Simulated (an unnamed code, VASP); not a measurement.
# CdSe in VASP and in the unnamed code

```
Cd Se
1.0
     0.00000    3.07027    3.07027
     3.07027    0.00000    3.07027
     3.07027    3.07027    0.00000
Cd Se
1 1
Direct
  0.00000 0.00000 0.00000
  0.75000 0.75000 0.75000
```

Alike in both runs: task relaxation of cell and atoms; functional r2SCAN; k mesh 10 × 10 × 10; occupations gaussian, width 0.02 eV; no spin polarisation.

```csv
,VASP,unnamed code
version,VASP 6.6.1,unnamed code
potentials or method,"VASP PAW PBE potentials, release 64 (Cd, Se)","scalar-relativistic, plane waves, PAW"
plane-wave cutoff (eV),600,500
valence electrons in the cell,18,36
```

|  | VASP | unnamed code | unnamed code less VASP |
| --- | --- | --- | --- |
| gap on the k mesh at the Fermi level, each at its own relaxed structure (eV) | 1.02 | 1.04 | +0.020 |
| relaxed volume (Å³/atom) | 28.94 | 28.81 | -0.136 |
| relaxed length of the cell vector where the two differ most in proportion (Å) | 4.342 | 4.335 | -0.0068 |

VASP's potentials were made for PBE, not for r2SCAN. VASP's potentials hold 18 valence electrons a cell and the unnamed code's 36, so a difference there can come from the potentials and not from the codes.

Noted on VASP's run: the relaxation stopped at its first step, so nothing moved.

How long it took:

|  | VASP | unnamed code |
| --- | --- | --- |
| wall time | not given | 38 s |
| run on | 1 core | 1 thread |
| processor | Intel Xeon 6975P-C (Granite Rapids) | Arm Neoverse V2 |
| launch command | `mpirun -np 1 vasp_std > vasp.out` | `dft run input.yaml --threads 1 --pin off --max-ram 2560MiB --backend cpu --events-out ev --progress --plain --runs-dir out` |

Each run was timed once on a host shared with other jobs, which can slow it. The unnamed code's time covers its whole relaxation, of 3 steps. The unnamed code was a development build. These times show the scale of the cost.
